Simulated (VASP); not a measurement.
# SbP5 (P6/mmm) in VASP: a series of runs

SbP5 is run at these levels: PBE; tasks: single point.

Program: VASP 6.6.1. These are calculated values, not measurements. Logs are shortened: lines on timing, memory, paths and dates and some standing lists are left out, and cuts for length are marked.

## 1. The cell of the first run

The structure is hexagonal, space group P6/mmm (No. 191). Conventional cell: a = 4.873 Å, b = 4.873 Å, c = 5.151 Å, α = 90.00°, β = 90.00°, γ = 120.00°. Within 3.7 Å of Sb (site symmetry 6/mmm) lie 18 P at 2.81 to 3.55 Å. Within 3.2 Å of P (site symmetry mmm) lie 8 P at 2.44 to 2.93 Å. Within 3.7 Å of P (site symmetry -6m2) lie 9 P at 2.81 to 2.93 Å and 3 Sb at 2.81 Å.

The cell was generated, and may not be a known phase.

## 2. Single point, PBE

INCAR reads:

```
SYSTEM = SbP5
PREC     = Accurate       ! precision mode
ENCUT    = 520            ! plane-wave cutoff, eV
EDIFF    = 1E-6           ! SCF threshold, eV
ISMEAR   = 0              ! smearing method
SIGMA    = 0.1            ! smearing width, eV
LREAL    = .FALSE.        ! projectors in reciprocal space
LASPH    = .TRUE.         ! aspherical terms in the spheres
NELM     = 80             ! most SCF steps
ALGO     = Normal         ! electronic algorithm
ISIF     = 2              ! what is computed and relaxed
LWAVE    = .FALSE.        ! write WAVECAR
LCHARG   = .TRUE.         ! write CHGCAR
GGA      = PE             ! functional
LELF     = .TRUE.         ! ELF
LVHAR    = .TRUE.       
NBANDS   = 24             ! bands
```

KPOINTS reads:

```
regular mesh
0
G
  3 3 4
  0 0 0
```

POSCAR reads:

```
SbP5
1.0
    4.8733262321      0.0000000000      0.0000000000
   -2.4366631161      4.2204243180      0.0000000000
    0.0000000000      0.0000000000      5.1513248634
Sb P
1 5
Direct
    0.0000000000      0.0000000000      0.0000000000
    0.5000000000      0.0000000000      0.5000000000
    0.5000000000      0.5000000000      0.5000000000
    0.0000000000      0.5000000000      0.5000000000
    0.3333333333      0.6666666667      0.0000000000
    0.6666666667      0.3333333333      0.0000000000
```

Potentials or basis: VASP PAW PBE potentials, release 64 (Sb, P).

On the command line:

```
> cat potpaw_PBE.64/Sb/POTCAR potpaw_PBE.64/P/POTCAR > POTCAR
> mpirun -np 1 vasp_std > vasp.out
```

OUTCAR:

```text
SYSTEM = SbP5
   PREC = Accurate
   ENCUT = 520
   EDIFF = 1E-6
   ISMEAR = 0
   LREAL = .FALSE.
   LASPH = .TRUE.
   NELM = 80
   ISIF = 2
   GGA = PE

 ion  position               nearest neighbor table
   1  0.000  0.000  0.000-   5 2.81   6 2.81   6 2.81   5 2.81   6 2.81   5 2.81
   2  0.500  0.000  0.500-   4 2.44   4 2.44   3 2.44   3 2.44   5 2.93   6 2.93   5 2.93   6 2.93

   3  0.500  0.500  0.500-   4 2.44   4 2.44   2 2.44   2 2.44   5 2.93   6 2.93   5 2.93   6 2.93

   4  0.000  0.500  0.500-   3 2.44   3 2.44   2 2.44   2 2.44   5 2.93   6 2.93   5 2.93   6 2.93

   5  0.333  0.667  0.000-   6 2.81   1 2.81   6 2.81   1 2.81   1 2.81   6 2.81   4 2.93   4 2.93
                             2 2.93   2 2.93   3 2.93   3 2.93
   6  0.667  0.333  0.000-   5 2.81   1 2.81   5 2.81   1 2.81   1 2.81   5 2.81   4 2.93   4 2.93
                             2 2.93   2 2.93   3 2.93   3 2.93

  LATTYP: Found a hexagonal cell.
 ALAT       =     4.8733262321
 C/A-ratio  =     1.0570449459

  Lattice vectors:

 A1 = (   4.8733262321,   0.0000000000,   0.0000000000)
 A2 = (  -2.4366631161,   4.2204243180,   0.0000000000)
 A3 = (   0.0000000000,   0.0000000000,   5.1513248634)

Analysis of symmetry for initial positions (statically):
=====================================================================
 Subroutine PRICEL returns:
 Original cell was already a primitive cell.

 Routine SETGRP: Setting up the symmetry group for a
 hexagonal supercell.

 Subroutine GETGRP returns: Found 24 space group operations
 (whereof 24 operations were pure point group operations)
 out of a pool of 24 trial point group operations.

The static configuration has the point symmetry D_6h.

Analysis of symmetry for dynamics (positions and initial velocities):
=====================================================================
 Subroutine PRICEL returns:
 Original cell was already a primitive cell.

 Routine SETGRP: Setting up the symmetry group for a
 hexagonal supercell.

 Subroutine GETGRP returns: Found 24 space group operations
 (whereof 24 operations were pure point group operations)
 out of a pool of 24 trial point group operations.

The dynamic configuration has the point symmetry D_6h.

 Subroutine INISYM returns: Found 24 space group operations
 (whereof 24 operations are pure point group operations),
 and found     1 'primitive' translations

----------------------------------------------------------------------------------------

                                     Primitive cell

  volume of cell :     105.9499

  direct lattice vectors                    reciprocal lattice vectors
     4.873326232  0.000000000  0.000000000     0.205198657  0.118471500  0.000000000
    -2.436663116  4.220424318  0.000000000     0.000000000  0.236943000  0.000000000
     0.000000000  0.000000000  5.151324863     0.000000000  0.000000000  0.194124818

  length of vectors
     4.873326232  4.873326232  5.151324863     0.236943000  0.236943000  0.194124818

  position of ions in fractional coordinates (direct lattice)
     0.000000000  0.000000000  0.000000000
     0.500000000  0.000000000  0.500000000
     0.500000000  0.500000000  0.500000000
     1.000000000  0.500000000  0.500000000
     0.333333333  0.666666667  0.000000000
     0.666666667  0.333333333  0.000000000

  ion indices of the primitive-cell ions
   primitive index   ion index
                 1           1
                 2           2
                 3           3
                 4           4
                 5           5
                 6           6

----------------------------------------------------------------------------------------

 KPOINTS: regular mesh

Automatic generation of k-mesh.
 Grid dimensions read from file:
 generate k-points for:    3    3    4

 Generating k-lattice:

  Cartesian coordinates                     Fractional coordinates (reciprocal lattice)
     0.068399552  0.039490500  0.000000000     0.333333333  0.000000000  0.000000000
     0.000000000  0.078981000  0.000000000     0.000000000  0.333333333  0.000000000
     0.000000000  0.000000000  0.048531204     0.000000000  0.000000000  0.250000000

  Length of vectors
     0.078981000  0.078981000  0.048531204

  Shift w.r.t. Gamma in fractional coordinates (k-lattice)
     0.000000000  0.000000000  0.000000000

 Subroutine IBZKPT returns following result:
 ===========================================

 Found      9 irreducible k-points:

 Following reciprocal coordinates:
            Coordinates               Weight
  0.000000  0.000000  0.000000      1.000000
  0.333333  0.000000  0.000000      6.000000
  0.333333  0.333333  0.000000      2.000000
  0.000000  0.000000  0.250000      2.000000
  0.333333  0.000000  0.250000     12.000000
  0.333333  0.333333  0.250000      4.000000
  0.000000  0.000000  0.500000      1.000000
  0.333333  0.000000  0.500000      6.000000
  0.333333  0.333333  0.500000      2.000000
   k-points           NKPTS =      9   k-points in BZ     NKDIM =      9   number of bands    NBANDS=     24
   number of dos      NEDOS =    301   number of ions     NIONS =      6
   total plane-waves  NPLWV =  51840
   dimension x,y,z NGX =    36 NGY =   36 NGZ =   40
   dimension x,y,z NGXF=    72 NGYF=   72 NGZF=   80
   ions per type =               1   5
   NGX,Y,Z   is equivalent  to a cutoff of  12.28, 12.28, 12.91 a.u.
   NGXF,Y,Z  is equivalent  to a cutoff of  24.56, 24.56, 25.82 a.u.
 SYSTEM =  SbP5
   PREC   = accura    normal or accurate (medium, high low for compatibility)
   ISTART =      0    job   : 0-new  1-cont  2-samecut
   ICHARG =      2    charge: 1-file 2-atom 10-const
   ISPIN  =      1    spin polarized calculation?
   LNONCOLLINEAR =      F non collinear calculations
   LSORBIT =      F    spin-orbit coupling
   LASPH  =      T    aspherical Exc in radial PAW
   ENCUT  =  520.0 eV  38.22 Ry    6.18 a.u.   9.06  9.06  9.58*2*pi/ulx,y,z
   NELM   =     80;   NELMIN=  2; NELMDL= -5     # of ELM steps
   EDIFF  = 0.1E-05   stopping-criterion for ELM
   LREAL  =      F    real-space projection
   EDIFFG = 0.1E-04   stopping-criterion for IOM
   NSW    =      0    number of steps for IOM
   IBRION =     -1    ionic relax: 0-MD 1-quasi-New 2-CG
   NFREE  =      0    steps in history (QN), initial steepest desc. (CG)
   ISIF   =      2    stress and relaxation
   ISYM   =      2    0-nonsym 1-usesym 2-fastsym
   POTIM  = 0.5000    time-step for ionic-motion
   TEBEG  =    0.0;   TEEND  =   0.0 temperature during run
   PSTRESS=    0.0 pullay stress
   NELECT =      30.0000    total number of electrons
   NUPDOWN=      -1.0000    fix difference up-down
   EMIN   =  10.00;   EMAX   =-10.00  energy-range for DOS
   EFERMI =   0.00;   METHOD = LEGACY
   ISMEAR =     0;   SIGMA  =   0.10  broadening in eV -4-tet -1-fermi 0-gaus
   EFERMI_NEDOS =   21; number of points for ismear=-14 and -15
   IALGO  =     38    algorithm
   IMIX   =      4    mixing-type and parameters
     AMIX     =   0.40;   BMIX     =  1.00
     AMIX_MAG =   1.60;   BMIX_MAG =  1.00
  volume/ion in A,a.u.               =      17.66       119.16
  Fermi-wavevector in a.u.,A,eV,Ry     =   1.075016  2.031486 15.723711  1.155660
  Thomas-Fermi vector in A             =   2.210861
   LORBIT       =      0    0 simple, 1 ext, 2 COOP (PROOUT), +10 PAW based schemes
   GGA     = PE    functional components
   LHFCALC =     F    Hartree Fock is set to
   AEXX    =    0.0000 exact exchange contribution
   IVDW    =     0    specifies the selected vdW correction
   LEPSILON=     F    determine dielectric tensor
   LRPA    =     F    only Hartree local field effects (RPA)
 non-spin polarized calculation
 Gauss-broadening in eV      SIGMA  =   0.10
  energy-cutoff  :      520.00
  volume of cell :      105.95
 maximum number of plane-waves:      2895
   NGX = 19   NGY = 19   NGZ = 19

 number of electron      29.9999995 magnetization

 Free energy of the ion-electron system (eV)
  ---------------------------------------------------
  ext. energy  EPLUGINS =         0.00000000
  ---------------------------------------------------
  free energy    TOTEN  =       -27.14897797 eV

  energy without entropy =      -27.11365877  energy(sigma->0) =      -27.13131837

 E-fermi :   8.5960     XC(G=0): -10.7853

 val. band max:        8.5818867592   @ k =   0.3333   0.0000   0.5000
 cond. band min:       8.6277521093   @ k =   0.3333   0.0000   0.2500
 fundamental gap:      0.0458653501
 Fermi energy:         8.5959581720

 k-point     1 :       0.0000    0.0000    0.0000
  band No.  band energies     occupation
      1      -6.8981      2.00000
      2      -3.4519      2.00000
      3      -0.7908      2.00000
      4       0.3561      2.00000
      5       0.3561      2.00000
      6       1.0966      2.00000
[... 16 lines left out ...]
     23      14.6262      0.00000
     24      14.6904      0.00000

 k-point     2 :       0.3333    0.0000    0.0000
  band No.  band energies     occupation
      1      -6.1213      2.00000
      2      -3.5288      2.00000
      3      -2.6466      2.00000
      4      -0.4382      2.00000
      5      -0.3493      2.00000
      6       0.1947      2.00000
[... 16 lines left out ...]
     23      13.2538      0.00000
     24      14.4252      0.00000

 k-point     3 :       0.3333    0.3333    0.0000
  band No.  band energies     occupation
      1      -4.8787      2.00000
      2      -4.8787      2.00000
      3      -2.5396      2.00000
      4      -1.2831      2.00000
      5      -1.2831      2.00000
      6       0.5017      2.00000
[... 16 lines left out ...]
     23      13.0005      0.00000
     24      13.0005      0.00000

 k-point     4 :       0.0000    0.0000    0.2500
  band No.  band energies     occupation
      1      -6.6099      2.00000
      2      -4.3127      2.00000
      3      -0.5046      2.00000
      4       0.5008      2.00000
      5       0.5008      2.00000
      6       1.5511      2.00000
[... 16 lines left out ...]
     23      14.6468      0.00000
     24      14.8862      0.00000

 k-point     5 :       0.3333    0.0000    0.2500
  band No.  band energies     occupation
      1      -5.8437      2.00000
      2      -3.5659      2.00000
      3      -3.1658      2.00000
      4      -1.0134      2.00000
      5      -0.1557      2.00000
      6       0.0805      2.00000
[... 16 lines left out ...]
     23      12.8551      0.00000
     24      13.8758      0.00000

 k-point     6 :       0.3333    0.3333    0.2500
  band No.  band energies     occupation
      1      -4.6200      2.00000
      2      -4.6200      2.00000
      3      -2.2959      2.00000
      4      -2.1231      2.00000
      5      -2.1231      2.00000
      6      -0.0890      2.00000
[... 16 lines left out ...]
     23      12.9890      0.00000
     24      12.9890      0.00000

 k-point     7 :       0.0000    0.0000    0.5000
  band No.  band energies     occupation
      1      -6.0175      2.00000
      2      -5.3203      2.00000
      3       0.2126      2.00000
      4       0.4603      2.00000
      5       0.6769      2.00000
      6       0.6769      2.00000
[... 16 lines left out ...]
     23      15.0784      0.00000
     24      15.0785      0.00000

 k-point     8 :       0.3333    0.0000    0.5000
  band No.  band energies     occupation
      1      -5.3135      2.00000
      2      -4.4498      2.00000
      3      -2.7072      2.00000
      4      -1.8702      2.00000
      5       0.1074      2.00000
      6       0.2356      2.00000
[... 16 lines left out ...]
     23      12.5394      0.00000
     24      14.5157      0.00000

 k-point     9 :       0.3333    0.3333    0.5000
  band No.  band energies     occupation
      1      -4.1782      2.00000
      2      -4.1782      2.00000
      3      -2.9816      2.00000
      4      -2.9816      2.00000
      5      -1.8870      2.00000
      6      -0.7908      2.00000
[... 16 lines left out ...]
     23      12.9121      0.00000
     24      12.9121      0.00000

------------------------ aborting loop because EDIFF is reached ----------------------------------------

  FORCE on cell =-STRESS in cart. coord.  units (eV):
  Direction    XX          YY          ZZ          XY          YZ          ZX
  --------------------------------------------------------------------------------------
  -------------------------------------------------------------------------------------
  Total       -0.2615335     -0.2615335      0.1285709      0.0000000      0.0000000      0.0000000
  in kB       -3.9549163     -3.9549163      1.9442532      0.0000000      0.0000000      0.0000000
  external PRESSURE =      -1.9885265 kB  Pullay stress =       0.0000000 kB

 VOLUME and BASIS-vectors are now :
 -----------------------------------------------------------------------------
  energy-cutoff  :      520.00
  volume of cell :      105.95
      direct lattice vectors                 reciprocal lattice vectors
     4.873326232  0.000000000  0.000000000     0.205198657  0.118471500  0.000000000
    -2.436663116  4.220424318  0.000000000     0.000000000  0.236943000  0.000000000
     0.000000000  0.000000000  5.151324863     0.000000000  0.000000000  0.194124818

 POSITION                                       TOTAL-FORCE (eV/Angst)
 -----------------------------------------------------------------------------------
      0.00000      0.00000      0.00000        -0.000000      0.000000      0.000000
      2.43666      0.00000      2.57566        -0.000000      0.000000      0.000000
      1.21833      2.11021      2.57566        -0.000000      0.000000      0.000000
     -1.21833      2.11021      2.57566        -0.000000      0.000000      0.000000
     -0.00000      2.81362      0.00000        -0.000000      0.000000      0.000000
      2.43666      1.40681      0.00000         0.000000     -0.000000      0.000000
 -----------------------------------------------------------------------------------
    total drift:                                0.000000      0.000000      0.000000

  FREE ENERGIE OF THE ION-ELECTRON SYSTEM (eV)
  ---------------------------------------------------
  free  energy   TOTEN  =       -27.1489779707 eV

  energy  without entropy=      -27.1136587731  energy(sigma->0) =      -27.13131837
```

It took 11 s on 1 thread of Intel Xeon 6975P-C (Granite Rapids), shared host; peak memory 0.21 GiB.

What came out:

* Free energy: -27.1490 eV
* Pressure: -0.2 GPa
* Band gap on the k mesh: zero (bands 15 and 16 overlap by 0.92 eV)

Stress tensor (GPa, compression positive):
```
-0.40  0.00  0.00
 0.00 -0.40  0.00
 0.00  0.00  0.19
```

Levels at points of the mesh, in eV from the Fermi level:
```csv
k point,band 14,band 15,band 16,band 17,band 18,band 19
"(0.00, 0.00, 0.00)",-2.52,-1.62,-0.67,-0.67,0.85,2.99
"(0.00, 0.00, 0.50)",-2.96,-2.88,-0.56,1.15,2.14,2.14
```

Caveat: the k points lie up to 0.50 Å⁻¹ apart, too coarse for converged energies and pressures of a metal; spin-orbit coupling is left out, which moves the levels of the heavy elements.

## 3. Single point, PBE

This run uses another cell than the first one, of 23.53 Å³/atom.

INCAR reads:

```
ALGO = Normal
EDIFF = 1E-6
ENCUT = 520
GGA = PE
ISIF = 2
ISMEAR = 0
LASPH = T
LCHARG = F
LREAL = F
LWAVE = F
NBANDS = 24
NELM = 100
PREC = Accurate
SIGMA = 0.1
```

KPOINTS reads:

```
k-points
0
Gamma
  3 3 4
```

POSCAR reads:

```
SbP5
1.0
    5.8332083400      0.0000000000      0.0000000000
   -2.9166041700      5.0517066100      0.0000000000
    0.0000000000      0.0000000000      4.7906157300
Sb P
1 5
Direct
    0.0000000000      0.0000000000      0.0000000000
    0.5000000000      0.0000000000      0.5000000000
    0.5000000000      0.5000000000      0.5000000000
    0.0000000000      0.5000000000      0.5000000000
    0.3333333300      0.6666666700      0.0000000000
    0.6666666700      0.3333333300      0.0000000000
```

Potentials or basis: VASP PAW PBE potentials, release 64 (Sb, P).

On the command line:

```
> cat potpaw_PBE.64/Sb/POTCAR potpaw_PBE.64/P/POTCAR > POTCAR
> mpirun -np 1 vasp_std > vasp.out
```

It took 18 s on 1 thread of Intel Xeon 6975P-C (Granite Rapids), shared host; peak memory 0.26 GiB.

The run converged. Its results:

```
Free energy            : -24.1975 eV
Pressure               : -13.0 GPa
Band gap on the k mesh : zero (bands 15 and 16 overlap by 1.06 eV)
```

Stress tensor (GPa, compression positive):
```
-14.07   0.00   0.00
  0.00 -14.07   0.00
  0.00   0.00 -10.89
```

Levels at points of the mesh, in eV from the Fermi level:
| k point | band 12 | band 13 | band 14 | band 15 | band 16 | band 17 | band 18 | band 19 |
| --- | --- | --- | --- | --- | --- | --- | --- | --- |
| (0.00, 0.00, 0.00) | -1.54 | -1.53 | -0.81 | -0.81 | -0.30 | -0.30 | 0.54 | 2.00 |
| (0.00, 0.00, 0.50) | -2.51 | -2.51 | -1.11 | -0.09 | 0.19 | 2.48 | 2.50 | 2.82 |

Caveat: the k points lie up to 0.41 Å⁻¹ apart, too coarse for converged energies and pressures of a metal; spin-orbit coupling is left out, which moves the levels of the heavy elements.

The gap in the log of VASP goes by the Fermi energy; the results here count the filled bands.